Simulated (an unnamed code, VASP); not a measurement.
MoW3: VASP beside the unnamed code

```
Mo W
1.0
     4.47893    0.00000    0.00000
     0.00000    4.47893    0.00000
     0.00000    0.00000    3.19833
Mo W
1 3
Direct
  0.50000 0.50000 0.50000
  0.00000 0.00000 0.50000
  0.00000 0.50000 0.00000
  0.50000 0.00000 0.00000
```

Change from the starting cell: species swapped into the Fe3Pt type (P4/mmm, No. 123).

Alike in both runs: task single point; functional PBE; k mesh 4 × 4 × 6; occupations gaussian, width 0.1 eV; no spin polarisation.

|  | VASP | unnamed code |
| --- | --- | --- |
| version | VASP 6.6.1 | unnamed code |
| potentials or method | VASP PAW PBE potentials, release 64 (Mo_sv, W_sv), cutoff 500 eV | scalar-relativistic, plane waves, PAW |
| valence electrons in the cell | 56 | 56 |

|  | VASP | unnamed code | unnamed code less VASP |
| --- | --- | --- | --- |
| gap on the k mesh at the Fermi level (eV) | none | none | - |
| pressure (GPa) | 0.7 | 0.3 | -0.46 |
| traceless stress, the component that is largest in VASP (GPa) | -1.07 | -1.11 | -0.035 |

A gap of «none» marks a metal or a gap that the smearing closes.

Neither program's run includes spin-orbit coupling.

Cost of the runs:

- unnamed code: 3.5 s of wall time on 1 thread of an Arm Neoverse V1, started by `dft run input.yaml --threads 1 --pin off --max-ram 2560MiB --backend cpu --events-out ev --progress --plain --runs-dir out`.

Each run was timed once on a shared host, so it is rough. A run may also have computed things that aren't shown. The unnamed code was a development build. These times show the scale of the cost.
